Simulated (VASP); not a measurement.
Here is a VASP 6.6.1 calculation.

INCAR

```
SYSTEM = Mg2FeH6
PREC     = Accurate       ! precision mode
ENCUT    = 520            ! plane-wave cutoff, eV
EDIFF    = 1E-7           ! SCF threshold, eV
ISMEAR   = 0              ! smearing method
SIGMA    = 0.02           ! smearing width, eV
LREAL    = .False.        ! projectors in reciprocal space
LASPH    = .True.         ! aspherical terms in the spheres
NELM     = 80             ! most SCF steps
ALGO     = Normal         ! electronic algorithm
ISIF     = 2              ! what is computed and relaxed
LWAVE    = .False.        ! write WAVECAR
LCHARG   = .False.        ! write CHGCAR
IBRION   = 2              ! ionic algorithm
NSW      = 50             ! ionic steps
EDIFFG   = -0.01          ! ionic threshold
```

KPOINTS

```
regular mesh
0
Gamma
  8 8 8
  0 0 0
```

Contents of POSCAR:

```
Mg2FeH6
1.0
    0.0000000000      3.0753595150      3.0753595150
    3.0753595150      0.0000000000      3.0753595150
    3.0753595150      3.0753595150      0.0000000000
Mg Fe H
2 1 6
Direct
    0.2500000000      0.2500000000      0.2500000000
    0.7500000000      0.7500000000      0.7500000000
    0.0000000000      0.0000000000      0.0000000000
    0.7530175908      0.2469824092      0.2469824092
    0.2469824092      0.7530175908      0.2469824092
    0.2469824092      0.7530175908      0.7530175908
    0.7530175908      0.2469824092      0.7530175908
    0.2469824092      0.2469824092      0.7530175908
    0.7530175908      0.7530175908      0.2469824092
```

Potentials or basis: VASP PAW LDA potentials, release 64 (Mg, Fe, H).

Launch:

```bash
$ cat potpaw_LDA.64/Mg/POTCAR potpaw_LDA.64/Fe/POTCAR potpaw_LDA.64/H/POTCAR > POTCAR
$ mpirun -np 1 vasp_std > vasp.out
```

Task: What does it give for the band gap on the k mesh?

Result: 1.80 eV.

Task: Predict the energy gained by relaxing.

Result: 1.1 meV/atom.

Final structure:
```yaml
crystal:
  lattice:
    - [0.00000, 3.07536, 3.07536]
    - [3.07536, 0.00000, 3.07536]
    - [3.07536, 3.07536, 0.00000]
  atoms:
    - { symbol: Mg, position: [0.25000, 0.25000, 0.25000] }
    - { symbol: Mg, position: [0.75000, 0.75000, 0.75000] }
    - { symbol: Fe, position: [0.00000, 0.00000, 0.00000] }
    - { symbol: H, position: [0.75066, 0.24934, 0.24934] }
    - { symbol: H, position: [0.24934, 0.75066, 0.24934] }
    - { symbol: H, position: [0.24934, 0.75066, 0.75066] }
    - { symbol: H, position: [0.75066, 0.24934, 0.75066] }
    - { symbol: H, position: [0.24934, 0.24934, 0.75066] }
    - { symbol: H, position: [0.75066, 0.75066, 0.24934] }
```

A k mesh can miss the band edges. Spin polarisation is off, so any magnetic state and its effect on volume and gap are missing.

Cost: a run of the LDA relaxation behind this (9 atoms in its input) took 39 s (wall time) on one MPI rank of Intel Xeon Platinum 8488C (Sapphire Rapids). The host was shared with other jobs.
